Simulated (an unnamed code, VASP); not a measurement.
## Two plane-wave programs on HfTi5N6

Contents of INCAR:

```
SYSTEM = HfTi5N6
ALGO     = Fast           ! electronic algorithm
EDIFF    = 1E-6           ! SCF threshold, eV
ENCUT    = 520            ! plane-wave cutoff, eV
GGA      = PE             ! functional
ISIF     = 2              ! what is computed and relaxed
ISMEAR   = 0              ! smearing method
LASPH    = .TRUE.         ! aspherical terms in the spheres
LCHARG   = .FALSE.        ! write CHGCAR
LREAL    = .FALSE.        ! projectors in reciprocal space
LWAVE    = .FALSE.        ! write WAVECAR
NBANDS   = 62             ! bands
NELM     = 100            ! most SCF steps
PREC     = Accurate       ! precision mode
SIGMA    = 0.1            ! smearing width, eV
```

The input KPOINTS:

```
k-points
0
G
  6 6 2
  0 0 0
```

The input POSCAR:

```
HfTi5N6
1.0
    3.0520619000      0.0000000000      0.0000000000
    0.0000000000      3.0520619000      0.0000000000
    0.0000000000      0.0000000000     12.9244067000
Hf Ti N
1 5 6
Direct
    0.0000000000      0.0000000000      0.0000000000
    0.5000000000      0.5000000000      0.1787340000
    0.0000000000      0.0000000000      0.3355770000
    0.5000000000      0.5000000000      0.5000000000
    0.0000000000      0.0000000000      0.6644230000
    0.5000000000      0.5000000000      0.8212660000
    0.0000000000      0.0000000000      0.1718410000
    0.5000000000      0.5000000000      0.3380670000
    0.0000000000      0.0000000000      0.5000000000
    0.5000000000      0.5000000000      0.6619330000
    0.0000000000      0.0000000000      0.8281590000
    0.5000000000      0.5000000000      0.0000000000
```

Input for the unnamed code:

```yaml
crystal:
  lattice:
    - [3.0520619, 0.0, 0.0]
    - [0.0, 3.0520619, 0.0]
    - [0.0, 0.0, 12.9244067]
  atoms:
    - { symbol: Hf, position: [0.0, 0.0, 0.0] }
    - { symbol: Ti, position: [0.5, 0.5, 0.178734] }
    - { symbol: Ti, position: [0.0, 0.0, 0.335577] }
    - { symbol: Ti, position: [0.5, 0.5, 0.5] }
    - { symbol: Ti, position: [0.0, 0.0, 0.664423] }
    - { symbol: Ti, position: [0.5, 0.5, 0.821266] }
    - { symbol: "N", position: [0.0, 0.0, 0.171841] }
    - { symbol: "N", position: [0.5, 0.5, 0.338067] }
    - { symbol: "N", position: [0.0, 0.0, 0.5] }
    - { symbol: "N", position: [0.5, 0.5, 0.661933] }
    - { symbol: "N", position: [0.0, 0.0, 0.828159] }
    - { symbol: "N", position: [0.5, 0.5, 0.0] }
basis:
  ecutwfc: 420
kpoints:
  mp_grid: { grid: [6, 6, 2] }
hamiltonian:
  xc: pbe
scf:
  occupations: { method: gaussian, width: 0.1 }
  lower_state_search: "off"
output:
  forces: true
  stress: true
  eigenvalues: true
```

Alike in both runs: task single point; functional PBE; k mesh 6 × 6 × 2; occupations gaussian, width 0.1 eV; no spin polarisation.

|  | VASP | unnamed code |
| --- | --- | --- |
| version | VASP 6.6.1 | unnamed code |
| potentials or method | VASP PAW PBE potentials, release 64 (Hf_pv, Ti_sv, N) | scalar-relativistic, plane waves, PAW |
| plane-wave cutoff (eV) | 520 | 420 |
| valence electrons in the cell | 100 | 116 |

The unnamed code gave:

* gap on the k mesh at the Fermi level (eV): none
* pressure (GPa): 0.1
* traceless stress, the component that is largest in VASP (GPa): -0.90
* rms of the force components (eV/Å): 0.044

Q: Estimate VASP's values.

A: gap on the k mesh at the Fermi level (eV): none; pressure (GPa): 0.0; traceless stress, the component that is largest in VASP (GPa): -0.86; rms of the force components (eV/Å): 0.053.

Atom by atom the forces differ by 0.021 eV/Å (rms over components). A gap of «none» marks a metal or a gap that the smearing closes. VASP's potentials hold 100 valence electrons a cell and the unnamed code's 116, so a difference there can come from the potentials and not from the codes.

Spin-orbit coupling is off throughout.

Cost of the runs:

|  | unnamed code | VASP |
| --- | --- | --- |
| wall time | 3.6 s | not given |
| run on | 4 threads | 1 core |
| processor | Intel Xeon Platinum 8259CL (Skylake/Cascade Lake) | virtual AMD Turin |
| launch command | `dft run input.yaml --threads 4 --pin off --max-ram 8192MiB --backend cpu --events-out ev --progress --plain --runs-dir out` | `mpirun -np 1 vasp_std > vasp.out` |

Each run was timed once on a host shared with other jobs, which can slow it. A run may also have computed things that aren't shown. The unnamed code was a development build. These times show the scale of the cost.
